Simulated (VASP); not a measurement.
# Eu2CrH6 in VASP: single point with PBE

Aim: the single point of Eu2CrH6 with PBE.

Everything below comes from runs of VASP 6.6.1. Logs are shortened: lines on timing, memory, paths and dates and some standing lists are left out, and cuts for length are marked.

## (1) The cell of the first run

The typed cell holds 9 atoms: a = 5.445 Å, b = 5.445 Å, c = 4.055 Å, α = 90.00°, β = 90.00°, γ = 120.00°.

## (2) Single point, PBE, collinear spin, ferrimagnetic start

File POSCAR:

```
Eu2CrH6
1.0
    5.4449455800      0.0000000000      0.0000000000
   -2.7224727900      4.7154639900      0.0000000000
    0.0000000000      0.0000000000      4.0547464900
Eu Cr H
2 1 6
Direct
    0.3333000000      0.6667000000      0.2641000000
    0.6667000000      0.3333000000      0.7359000000
    0.0000000000      0.0000000000      0.0000000000
    0.8221000000      0.1779000000      0.2430000000
    0.8221000000      0.6442000000      0.2430000000
    0.3558000000      0.1779000000      0.2430000000
    0.1779000000      0.8221000000      0.7570000000
    0.6442000000      0.8221000000      0.7570000000
    0.1779000000      0.3558000000      0.7570000000
```

File INCAR.step1:

```
PREC = Accurate
ENCUT = 520
EDIFF = 1E-7
ISMEAR = -1
SIGMA = 0.1
LREAL = F
LASPH = T
NELM = 150
ALGO = Normal
ISIF = 2
LWAVE = F
LCHARG = T
ISPIN = 2
MAGMOM = 7 -7 3 0 0 0 0 0 0
LMAXMIX = 6
GGA = PE
NBANDS = 40
```

File KPOINTS.step1:

```
regular mesh
0
Gamma
  4 4 5
```

File INCAR.step2:

```
PREC = Accurate
ENCUT = 520
EDIFF = 1E-7
ISMEAR = -5
SIGMA = 0.1
LREAL = F
LASPH = T
NELM = 150
ALGO = Normal
ISIF = 2
LWAVE = F
LCHARG = F
ISPIN = 2
MAGMOM = 7 -7 3 0 0 0 0 0 0
LORBIT = 11
LMAXMIX = 6
GGA = PE
NBANDS = 40
NEDOS = 1001
ICHARG = 11
```

File KPOINTS.step2:

```
regular mesh
0
Gamma
  6 6 8
```

Potentials or basis: VASP PAW PBE potentials, release 64 (Eu, Cr_pv, H).

Launch:

```sh
> cat potpaw_PBE.64/Eu/POTCAR potpaw_PBE.64/Cr_pv/POTCAR potpaw_PBE.64/H/POTCAR > POTCAR
> cp INCAR.step1 INCAR
> cp KPOINTS.step1 KPOINTS
> mpirun -np 1 vasp_std > vasp.out
> cp INCAR.step2 INCAR
> cp KPOINTS.step2 KPOINTS
> mpirun -np 1 vasp_std > vasp.out
```

OUTCAR:

```text
PREC = Accurate
   ENCUT = 520
   EDIFF = 1E-7
   ISMEAR = -5
   LREAL = F
   LASPH = T
   NELM = 150
   ISIF = 2
   ISPIN = 2
   LORBIT = 11
   GGA = PE
   ICHARG = 11

 ion  position               nearest neighbor table
   1  0.333  0.667  0.264-   3 3.32   3 3.32   3 3.32
   2  0.667  0.333  0.736-   3 3.32   3 3.32   3 3.32
   3  0.000  0.000  0.000-   4 1.95   6 1.95   7 1.95   8 1.95   5 1.95   9 1.95   1 3.32   2 3.32
                             2 3.32   1 3.32   2 3.32   1 3.32
   4  0.822  0.178  0.243-   3 1.95
   5  0.822  0.644  0.243-   3 1.95
   6  0.356  0.178  0.243-   3 1.95
   7  0.178  0.822  0.757-   3 1.95
   8  0.644  0.822  0.757-   3 1.95
   9  0.178  0.356  0.757-   3 1.95

  LATTYP: Found a hexagonal cell.
 ALAT       =     5.4449455800
 C/A-ratio  =     0.7446808109

  Lattice vectors:

 A1 = (   5.4449455800,   0.0000000000,   0.0000000000)
 A2 = (  -2.7224727900,   4.7154639900,   0.0000000000)
 A3 = (   0.0000000000,   0.0000000000,   4.0547464900)

Analysis of symmetry for initial positions (statically):
=====================================================================
 Subroutine PRICEL returns:
 Original cell was already a primitive cell.

 Routine SETGRP: Setting up the symmetry group for a
 hexagonal supercell.

 Subroutine GETGRP returns: Found  4 space group operations
 (whereof  4 operations were pure point group operations)
 out of a pool of 24 trial point group operations.

The static configuration has the point symmetry C_2h.

Analysis of symmetry for dynamics (positions and initial velocities):
=====================================================================
 Subroutine PRICEL returns:
 Original cell was already a primitive cell.

 Routine SETGRP: Setting up the symmetry group for a
 hexagonal supercell.

 Subroutine GETGRP returns: Found  4 space group operations
 (whereof  4 operations were pure point group operations)
 out of a pool of 24 trial point group operations.

The dynamic configuration has the point symmetry C_2h.

Analysis of structural, dynamic, and magnetic symmetry:
=====================================================================
 Subroutine PRICEL returns:
 Original cell was already a primitive cell.

 Routine SETGRP: Setting up the symmetry group for a
 hexagonal supercell.
[... 164 lines left out ...]
  free energy    TOTEN  =       -55.36812101 eV

  energy without entropy =      -55.36812101  energy(sigma->0) =      -55.36812101

 E-fermi :   3.5472     XC(G=0): -10.0542

 val. band max:        3.5363811066   @ k =   0.1667   0.0000   0.3750
 cond. band min:       3.4833225812   @ k =   0.5000   0.5000   0.5000
 fundamental gap:     -0.0530585254
 Fermi energy:         3.5471772496

 spin component 1

 k-point     1 :       0.0000    0.0000    0.0000
  band No.  band energies     occupation
      1     -40.9598      1.00000
      2     -40.9597      1.00000
      3     -40.9496      1.00000
      4     -38.0588      1.00000
      5     -35.0211      1.00000
      6     -16.8962      1.00000
[... 973 lines left out ...]
     37       7.6902      0.00000
     38       7.7374      0.00000

 [... further k-points ...]

 spin component 2

 k-point     1 :       0.0000    0.0000    0.0000
  band No.  band energies     occupation
      1     -38.0546      1.00000
      2     -37.6323      1.00000
      3     -37.6322      1.00000
      4     -37.4191      1.00000
      5     -34.9824      1.00000
      6     -16.8861      1.00000
[... 973 lines left out ...]
     37       7.7639      0.00000
     38       7.8429      0.00000

 [... further k-points ...]

 [bands above 38 left out]

------------------------ aborting loop because EDIFF is reached ----------------------------------------

  FORCE on cell =-STRESS in cart. coord.  units (eV):
  Direction    XX          YY          ZZ          XY          YZ          ZX
  --------------------------------------------------------------------------------------
  -------------------------------------------------------------------------------------
  Total       -3.9260854     -3.9309420     -2.4580658     -0.0042019     -0.0009099      0.0015760
  in kB      -60.4211018    -60.4958433    -37.8287865     -0.0646659     -0.0140035      0.0242547
  external PRESSURE =     -52.9152439 kB  Pullay stress =       0.0000000 kB

 VOLUME and BASIS-vectors are now :
 -----------------------------------------------------------------------------
  energy-cutoff  :      520.00
  volume of cell :      104.11
      direct lattice vectors                 reciprocal lattice vectors
     5.444945580  0.000000000  0.000000000     0.183656565  0.106034104  0.000000000
    -2.722472790  4.715463990  0.000000000     0.000000000  0.212068208  0.000000000
     0.000000000  0.000000000  4.054746490     0.000000000  0.000000000  0.246624543

 POSITION                                       TOTAL-FORCE (eV/Angst)
 -----------------------------------------------------------------------------------
     -0.00027      3.14380      1.07086         0.001029     -0.000594     -0.242087
      2.72275      1.57166      2.98389        -0.001467      0.000847      0.222479
      0.00000      0.00000      0.00000         0.000528     -0.000305      0.057551
      3.99196      0.83888      0.98530         0.201650     -0.116423     -0.307293
      2.72247      3.03770      0.98530         0.000317      0.232694     -0.307103
      1.45298      0.83888      0.98530        -0.201360     -0.116621     -0.307103
     -1.26949      3.87658      3.06944        -0.202720      0.117040      0.294724
      1.26949      3.87658      3.06944         0.202341      0.117189      0.294416
      0.00000      1.67776      3.06944        -0.000318     -0.233827      0.294416
 -----------------------------------------------------------------------------------
    total drift:                                0.000055     -0.000032     -0.015444

  FREE ENERGIE OF THE ION-ELECTRON SYSTEM (eV)
  ---------------------------------------------------
  free  energy   TOTEN  =       -55.3681210145 eV

  energy  without entropy=      -55.3681210145  energy(sigma->0) =      -55.36812101

 total charge

# of ion       s       p       d       f       tot
--------------------------------------------------
    1        2.033   5.750   0.319   6.711  14.812
    2        2.031   5.750   0.306   6.679  14.766
    3        0.248   6.217   4.053   0.000  10.517
    4        0.521   0.006   0.000   0.000   0.526
    5        0.521   0.006   0.000   0.000   0.526
    6        0.521   0.006   0.000   0.000   0.526
    7        0.520   0.006   0.000   0.000   0.525
    8        0.520   0.006   0.000   0.000   0.525
    9        0.520   0.006   0.000   0.000   0.525
--------------------------------------------------
tot          7.432  17.752   4.678  13.390  43.252

 magnetization (x)

# of ion       s       p       d       f       tot
--------------------------------------------------
    1       -0.009  -0.108   0.086   6.679   6.647
    2        0.018   0.121  -0.022  -6.643  -6.526
    3        0.036   0.036   3.354   0.000   3.426
    4       -0.015   0.002   0.000   0.000  -0.013
    5       -0.015   0.002   0.000   0.000  -0.013
    6       -0.015   0.002   0.000   0.000  -0.013
    7       -0.018   0.003   0.000   0.000  -0.015
    8       -0.018   0.003   0.000   0.000  -0.015
    9       -0.018   0.003   0.000   0.000  -0.015
--------------------------------------------------
tot         -0.054   0.063   3.417   0.036   3.462
```

Run time: 38 min. Hardware: 1 thread of AMD EPYC (Zen 3), shared host; peak memory 0.64 GiB.

Results:

```
Net moment                                            : 3.84 μB per cell
Site moments                                          : Eu +6.65, -6.53; Cr +3.43; H -0.01 μB
Valence electrons inside the program's atomic spheres : Eu 14.81, 14.77; Cr 10.52; H 0.53
```

Levels at points of the mesh, in eV from the Fermi level:
Spin up:
```
           k point  band 26  band 27  band 28  band 29  band 30  band 31
(0.00, 0.00, 0.00)    -0.48    -0.46     0.67     0.67     0.80     2.36
(0.50, 0.00, 0.00)    -0.47    -0.41    -0.30     1.06     1.39     1.66
(0.50, 0.50, 0.00)    -0.47    -0.41    -0.30     1.06     1.39     1.66
(0.00, 0.00, 0.50)    -0.45    -0.45     0.01     0.01     3.01     3.18
(0.50, 0.00, 0.50)    -0.43    -0.41    -0.20     0.09     0.79     1.74
(0.50, 0.50, 0.50)    -0.43    -0.41    -0.20     0.09     0.79     1.74
```
Spin down:
| k point | band 20 | band 21 | band 22 | band 23 | band 24 | band 25 | band 26 | band 27 | band 28 | band 29 |
| --- | --- | --- | --- | --- | --- | --- | --- | --- | --- | --- |
| (0.00, 0.00, 0.00) | -0.50 | -0.49 | -0.48 | -0.44 | -0.44 | 0.48 | 0.91 | 0.91 | 1.76 | 2.04 |
| (0.50, 0.00, 0.00) | -0.49 | -0.47 | -0.46 | -0.37 | -0.36 | 0.25 | 0.38 | 0.98 | 1.34 | 1.38 |
| (0.50, 0.50, 0.00) | -0.49 | -0.47 | -0.46 | -0.37 | -0.36 | 0.24 | 0.38 | 0.98 | 1.34 | 1.38 |
| (0.00, 0.00, 0.50) | -0.50 | -0.50 | -0.48 | -0.45 | -0.45 | 0.65 | 0.65 | 1.97 | 2.04 | 2.04 |
| (0.50, 0.00, 0.50) | -0.51 | -0.50 | -0.46 | -0.43 | -0.40 | -0.06 | 0.47 | 1.10 | 1.84 | 1.90 |
| (0.50, 0.50, 0.50) | -0.51 | -0.50 | -0.46 | -0.43 | -0.40 | -0.06 | 0.47 | 1.10 | 1.84 | 1.90 |

Caveat: spin-orbit coupling is left out, which moves the levels of the heavy elements; semilocal functionals describe open f shells poorly, which spoils levels, moments and volumes. The state reached can hang on the start; a lower one may exist.
